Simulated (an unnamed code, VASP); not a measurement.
This is a calculation of YN for VASP 6.6.1.

The input INCAR:

```
PREC = Accurate
ENCUT = 600
EDIFF = 1E-6
ISMEAR = -1
SIGMA = 0.05
LREAL = False
LASPH = True
NELM = 120
ALGO = Normal
ISIF = 2
LWAVE = False
LCHARG = False
GGA = PS
NBANDS = 15
GGA_COMPAT = False
```

The input KPOINTS:

```
Automatic mesh
0
Gamma
  6 6 6
```

Contents of POSCAR:

```
YN
1.0
    0.0000000000      2.4385000000      2.4385000000
    2.4385000000      0.0000000000      2.4385000000
    2.4385000000      2.4385000000      0.0000000000
Y N
1 1
Direct
    0.0000000000      0.0000000000      0.0000000000
    0.5000000000      0.5000000000      0.5000000000
```

Potentials or basis: VASP PAW PBE potentials, release 64 (Y_sv, N).

The run is started by

```sh
$ cat potpaw_PBE.64/Y_sv/POTCAR potpaw_PBE.64/N/POTCAR > POTCAR
$ mpirun -np 1 vasp_std > vasp.out
```

Q: Translate it to the unnamed code. Potentials there: all-electron PAW datasets made for the crystal.

A: As run (the cutoff follows the program's own potentials):

Contents of input.yaml:

```yaml
crystal:
  lattice:
    - [0.0, 2.4385, 2.4385]
    - [2.4385, 0.0, 2.4385]
    - [2.4385, 2.4385, 0.0]
  atoms:
    - { symbol: "Y", position: [0.0, 0.0, 0.0] }
    - { symbol: "N", position: [0.5, 0.5, 0.5] }
kpoints:
  mp_grid: { grid: [6, 6, 6] }
scf:
  occupations: { method: fermi_dirac, width: 0.05 }
hamiltonian:
  xc: pbesol
  pseudopotentials: { kind: all_electron, datasets: crystal }
output:
  forces: true
  stress: true
  eigenvalues: true
```

Potentials or basis: all-electron PAW datasets made for the crystal.

Run with:

```sh
$ dft run input.yaml --threads 2 --pin off --max-ram 8192MiB --backend cpu --events-out ev --progress --plain --runs-dir out
```

Both were run:

|  | VASP | unnamed code | unnamed code less VASP |
| --- | --- | --- | --- |
| gap on the k mesh at the Fermi level (eV) | 0.09 | 0.09 | +0.001 |
| least direct gap on the mesh (eV) | 0.47 | 0.48 | +0.002 |
| pressure (GPa) | -2.2 | -2.0 | +0.26 |

VASP's potentials were made for PBE, not for PBEsol. The unnamed code ran all-electron here, and VASP with PAW potentials.

Time and hardware:

|  | VASP | unnamed code |
| --- | --- | --- |
| wall time | not given | 1.6 s |
| run on | 1 core | 2 threads |
| processor | Intel Xeon 8259CL | AMD EPYC 7R13 (Zen 3) |
| launch command | `mpirun -np 1 vasp_std > vasp.out` | `dft run input.yaml --threads 2 --pin off --max-ram 8192MiB --backend cpu --events-out ev --progress --plain --runs-dir out` |

Each time is that of a single run on a host shared with other jobs, which can slow it. A run may also have computed things that aren't shown. The unnamed code was a development build.
